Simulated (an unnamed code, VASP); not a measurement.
SiO2 in VASP and in the unnamed code

The input INCAR:

```
  PREC = Accurate
  ENCUT = 520
  EDIFF = 1E-8
  ISMEAR = -1
  SIGMA = 0.02
  LREAL = F
  LASPH = T
  NELM = 100
  ALGO = Normal
  ISIF = 2
  LWAVE = F
  LCHARG = F
  GGA = PE
  LEFG = T
  NBANDS = 44
```

The input KPOINTS:

```
Automatic mesh
0
Gamma
  5 5 4
```

Contents of POSCAR:

```
SiO2
1.0
    4.9780000000      0.0000000000      0.0000000000
    0.0000000000      4.9780000000      0.0000000000
    0.0000000000      0.0000000000      6.9480000000
Si O
4 8
Direct
    0.3000400000      0.3000400000      0.0000000000
    0.1999600000      0.8000400000      0.2500000000
    0.6999600000      0.6999600000      0.5000000000
    0.8000400000      0.1999600000      0.7500000000
    0.2397600000      0.1032400000      0.1784400000
    0.3967600000      0.7397600000      0.4284400000
    0.7602400000      0.8967600000      0.6784400000
    0.6032400000      0.2602400000      0.9284400000
    0.7397600000      0.3967600000      0.5715600000
    0.8967600000      0.7602400000      0.3215600000
    0.2602400000      0.6032400000      0.0715600000
    0.1032400000      0.2397600000      0.8215600000
```

Input for the unnamed code:

```yaml
crystal:
  lattice:
    - [4.978, 0.0, 0.0]
    - [0.0, 4.978, 0.0]
    - [0.0, 0.0, 6.948]
  atoms:
    - { symbol: Si, position: [0.30004, 0.30004, 0.0] }
    - { symbol: Si, position: [0.19996, 0.80004, 0.25] }
    - { symbol: Si, position: [0.69996, 0.69996, 0.5] }
    - { symbol: Si, position: [0.80004, 0.19996, 0.75] }
    - { symbol: O, position: [0.23976, 0.10324, 0.17844] }
    - { symbol: O, position: [0.39676, 0.73976, 0.42844] }
    - { symbol: O, position: [0.76024, 0.89676, 0.67844] }
    - { symbol: O, position: [0.60324, 0.26024, 0.92844] }
    - { symbol: O, position: [0.73976, 0.39676, 0.57156] }
    - { symbol: O, position: [0.89676, 0.76024, 0.32156] }
    - { symbol: O, position: [0.26024, 0.60324, 0.07156] }
    - { symbol: O, position: [0.10324, 0.23976, 0.82156] }
kpoints:
  mp_grid: { grid: [5, 5, 4] }
scf:
  occupations: { method: fermi_dirac, width: 0.02 }
hamiltonian:
  xc: pbe
  pseudopotentials: { kind: paw }
output:
  forces: true
  stress: true
  populations: true
  efg: { quadrupole_moments_barn: { O: -0.02558 }, contact_densities: true }
```

Alike in both runs: task electric field gradients; functional PBE; k mesh 5 × 5 × 4; occupations fermi-dirac, width 0.02 eV; no spin polarisation.

|  | VASP | unnamed code |
| --- | --- | --- |
| version | VASP 6.6.1 | unnamed code |
| potentials or method | VASP PAW PBE potentials, release 64 (Si, O) | plane-wave PAW, scalar-relativistic |
| plane-wave cutoff (eV) | 520 | 420 |
| valence electrons in the cell | 64 | 64 |

|  | VASP | unnamed code | unnamed code less VASP |
| --- | --- | --- | --- |
| gap on the k mesh at the Fermi level (eV) | 5.78 | 5.77 | -0.002 |
| pressure (GPa) | 7.0 | 6.9 | -0.14 |
| traceless stress, the component that is largest in VASP (GPa) | -0.48 | -0.44 | +0.040 |
| rms of the force components (eV/Å) | 0.216 | 0.219 | +0.0031 |
| size of Vzz on the site where it differs most (V/Å²) | 87.0 | 91.5 | +4.48 |

Atom by atom the forces differ by 0.008 eV/Å (rms over components).

Time and hardware:

|  | VASP | unnamed code |
| --- | --- | --- |
| wall time | not given | 12 s |
| run on | 1 core | 1 thread |
| processor | Intel Xeon Platinum 8259CL (Skylake/Cascade Lake) | Intel Xeon Platinum 8488C (Sapphire Rapids) |
| launch command | `mpirun -np 1 vasp_std > vasp.out` | `dft run input.yaml --threads 1 --pin off --max-ram 2560MiB --backend cpu --events-out ev --progress --plain --runs-dir out` |

Each run was timed once on a shared host, so it is rough. A run may also have computed things that aren't shown. The unnamed code was a development build. These times show the scale of the cost.
